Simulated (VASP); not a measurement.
Input of a VASP 6.6.1 run:

The input INCAR:

```
SYSTEM = RaF2
PREC = Accurate
ENCUT = 600
EDIFF = 1E-6
ISMEAR = 0
SIGMA = 0.02
LREAL = .False.
LASPH = .True.
NELM = 120
ALGO = Normal
ISIF = 2
LWAVE = .False.
LCHARG = .True.
GGA = PE
LELF = .True.
LVHAR = .True.
NBANDS = 19
GGA_COMPAT = .False.
```

The input KPOINTS:

```
Automatic mesh
0
Gamma
  6 6 6
  0 0 0
```

Contents of POSCAR:

```
RaF2
1.0
    0.0000000000      3.2213461571      3.2213461571
    3.2213461571      0.0000000000      3.2213461571
    3.2213461571      3.2213461571      0.0000000000
Ra F
1 2
Direct
    0.0000000000      0.0000000000      0.0000000000
    0.2500000000      0.2500000000      0.2500000000
    0.7500000000      0.7500000000      0.7500000000
```

Potentials or basis: VASP PAW PBE potentials, release 64 (Ra_sv, F).

Launch:

```bash
$ cat potpaw_PBE.64/Ra_sv/POTCAR potpaw_PBE.64/F/POTCAR > POTCAR
$ mpirun -np 1 vasp_std > vasp.out
```

Q: Predict the pressure.

A: -0.2 GPa.

Q: What does it give for the band gap on the k mesh?

A: 5.96 eV (least direct gap 6.07 eV).

Caveat: spin-orbit coupling is left out, which moves the levels of the heavy elements. A k mesh can miss the band edges.

The PBE single point behind this (3 atoms in its input) needed 85 s of wall time on one MPI rank of Intel Xeon 8259CL. The host was shared with other jobs.
